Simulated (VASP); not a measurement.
Input of a VASP 6.6.1 run:

Contents of INCAR:

```
PREC = Accurate
ENCUT = 520
EDIFF = 1E-6
ISMEAR = 0
SIGMA = 0.1
LREAL = False
LASPH = True
NELM = 60
ALGO = Normal
ISIF = 2
LWAVE = False
LCHARG = True
GGA = PE
LELF = True
LVHAR = True
NBANDS = 32
```

Contents of KPOINTS:

```
regular mesh
0
Gamma
  10 10 10
```

Contents of POSCAR:

```
VN2
1.0
   -2.1507500000      2.1507500000      2.4913500000
    2.1507500000     -2.1507500000      2.4913500000
    2.1507500000      2.1507500000     -2.4913500000
V N
2 4
Direct
    0.2500000000      0.2500000000      0.0000000000
    0.7500000000      0.7500000000      0.0000000000
    0.1151000000      0.6151000000      0.7302000000
    0.6151000000      0.8849000000      0.5000000000
    0.8849000000      0.3849000000      0.2698000000
    0.3849000000      0.1151000000      0.5000000000
```

Potentials or basis: VASP PAW PBE potentials, release 64 (V_sv, N).

Command:

```bash
$ cat potpaw_PBE.64/V_sv/POTCAR potpaw_PBE.64/N/POTCAR > POTCAR
$ mpirun -np 1 vasp_std > vasp.out
```

Task: Predict the pressure.

Result: -0.3 GPa.

Task: Estimate the largest force.

Result: 0.374 eV/Å.

Forces in eV/Å, atoms in the order of the input:
```
V    0.000  0.000  0.000
V    0.000  0.000  0.000
N   -0.264 -0.264  0.000
N    0.264 -0.264  0.000
N    0.264  0.264  0.000
N   -0.264  0.264  0.000
```

Caveat: the run has no spin polarisation.

Timing: the PBE single point behind this (6 atoms in its input) took 72 s of wall time on one MPI rank of Intel Xeon 6975P-C (Granite Rapids). The host was shared with other jobs.
